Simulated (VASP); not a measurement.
## Al2P3: single point with PBE

The system is Al2P3.

```xyz
5
Lattice="1.7933 1.0353 7.3689 -1.7933 1.0353 7.3689 0.0000 -2.0707 7.3689" Properties=species:S:1:pos:R:3 pbc="T T T"
Al    0.0000    0.0000    8.7705
Al    0.0000    0.0000   13.3362
P     0.0000    0.0000    0.0000
P     0.0000    0.0000    4.3421
P     0.0000    0.0000   17.7646
```

```json
{"Program": "VASP 6.6.1", "Task": "single point", "Functional": "PBE", "Potentials or basis": "VASP PAW PBE potentials, release 64 (Al, P)", "Cutoff": "500 eV", "k mesh": "6 × 6 × 6", "Occupations": "gaussian, width 0.1 eV", "Spin": "no spin polarisation", "Dipole correction": "no", "Further INCAR settings": "ALGO = Normal; EDIFF = 1e-06; NBANDS = 18"}
```

* Pressure: -0.1 GPa
* Largest force: 0.023 eV/Å
* Band gap on the k mesh: zero (an odd number of electrons rules out a gap without spin polarisation)

Forces in eV/Å, atoms in the order of the input:
```
Al   0.000  0.000 -0.005
Al   0.000  0.000  0.005
P    0.000  0.000  0.000
P    0.000  0.000 -0.023
P    0.000  0.000  0.023
```

Stress tensor (GPa, compression positive):
```
-0.03  0.00  0.00
 0.00 -0.03  0.00
 0.00  0.00 -0.13
```

Levels at points of the mesh, in eV from the Fermi level:
```tsv
k point	band 7	band 8	band 9	band 10	band 11	band 12	band 13	band 14
(0.00, 0.00, 0.00)	-2.02	-0.81	-0.81	0.54	0.54	0.71	3.20	3.20
(0.50, 0.00, 0.00)	-3.86	-2.69	-2.62	-1.41	-1.27	0.25	1.24	3.08
(0.50, 0.50, 0.00)	-3.98	-3.62	-2.90	-2.22	0.27	0.29	0.76	1.51
(0.50, 0.50, 0.50)	-0.82	-0.73	-0.73	-0.05	0.45	0.45	2.89	3.99
```

Wall time 3.2 min on 1 thread of Intel Xeon 8481C (shared host), peak memory 0.41 GiB.

Caveat: an odd number of electrons without spin polarisation forces a metal; a magnetic or distorted state may lie lower.
